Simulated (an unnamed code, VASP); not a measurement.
**One calculation of Si6N, two programs**

The input INCAR:

```
SYSTEM = Si6N
PREC = Accurate
ENCUT = 600
EDIFF = 1E-7
ISMEAR = 0
SIGMA = 0.1
LREAL = .False.
LASPH = .True.
NELM = 200
ALGO = Normal
ISIF = 3
LWAVE = .False.
LCHARG = .False.
ISPIN = 2
MAGMOM = 0 0 0 0 0 0 3.02
LORBIT = 11
GGA = PE
IBRION = 2
NSW = 100
EDIFFG = -0.01
GGA_COMPAT = .False.
NELMIN = 4
```

File KPOINTS:

```
regular mesh
0
Gamma
  6 6 6
  0 0 0
```

POSCAR

```
Si6N
1.0
    5.8379580159      0.0000000000      0.0000000000
    0.0000000000      5.8379580159      0.0000000000
    0.0000000000      0.0000000000      5.8379580159
Si N
6 1
Direct
    0.0000000000      0.0000000000      0.2990588395
    0.0000000000      0.0000000000      0.7009411605
    0.2990588395      0.0000000000      0.0000000000
    0.7009411605      0.0000000000      0.0000000000
    0.0000000000      0.2990588395      0.0000000000
    0.0000000000      0.7009411605      0.0000000000
    0.5000000000      0.5000000000      0.5000000000
```

Input for the unnamed code:

```yaml
crystal:
  lattice:
    - [5.8379580159, 0.0, 0.0]
    - [0.0, 5.8379580159, 0.0]
    - [0.0, 0.0, 5.8379580159]
  atoms:
    - { symbol: Si, position: [0.0, 0.0, 0.2990588395] }
    - { symbol: Si, position: [0.0, 0.0, 0.7009411605] }
    - { symbol: Si, position: [0.2990588395, 0.0, 0.0] }
    - { symbol: Si, position: [0.7009411605, 0.0, 0.0] }
    - { symbol: Si, position: [0.0, 0.2990588395, 0.0] }
    - { symbol: Si, position: [0.0, 0.7009411605, 0.0] }
    - { symbol: "N", position: [0.5, 0.5, 0.5], spin: 3.02 }
basis:
  ecutwfc: 420
kpoints:
  mp_grid: { grid: [6, 6, 6] }
hamiltonian:
  xc: pbe
scf:
  occupations: { method: gaussian, width: 0.1 }
output:
  forces: true
  stress: true
  eigenvalues: true
  populations: true
magnetization:
  spin_polarized: true
relax:
  adjacent_minimum: "off"
  f_tol: 0.01
  max_steps: 80
  cell: { stress_tol: 0.05 }
```

Change from the starting cell: species swapped into the CaB6 type (Pm-3m, No. 221).

Alike in both runs: task relaxation of cell and atoms; functional PBE; k mesh 6 × 6 × 6; occupations gaussian, width 0.1 eV; collinear spin.

|  | VASP | unnamed code |
| --- | --- | --- |
| version | VASP 6.6.1 | unnamed code |
| potentials or method | VASP PAW PBE potentials, release 64 (Si, N) | scalar-relativistic, plane waves, PAW |
| plane-wave cutoff (eV) | 600 | 420 |
| valence electrons in the cell | 29 | 29 |

|  | VASP | unnamed code | unnamed code less VASP |
| --- | --- | --- | --- |
| gap on the k mesh at the Fermi level, each at its own relaxed structure (eV) | none | none | - |
| net moment per atom (μB) | 0.34 | 0.34 | 0.000 |
| size of the moment on the site where the two differ most (μB) | 1.77 | 2.72 | +0.947 |
| relaxed volume (Å³/atom) | 32.22 | 32.20 | -0.025 |
| relaxed length of the cell vector where the two differ most in proportion (Å) | 6.087 | 6.086 | -0.0016 |

Site moments also hang on the region over which each program counts them. A gap of «none» marks a metal or a gap that the smearing closes.

How long it took:

|  | unnamed code | VASP |
| --- | --- | --- |
| wall time | 294 s | not given |
| run on | 1 thread | 1 core |
| processor | Intel Xeon at 2.5 GHz (Skylake/Cascade Lake) | virtual AMD Turin |
| launch command | `dft run input.yaml --threads 1 --pin off --max-ram 2560MiB --backend cpu --events-out ev --progress --plain --runs-dir out` | `mpirun -np 1 vasp_std > vasp.out` |

Each time is that of a single run on a host shared with other jobs, which can slow it. The unnamed code's time covers its whole relaxation, of 8 steps. The unnamed code was a development build.
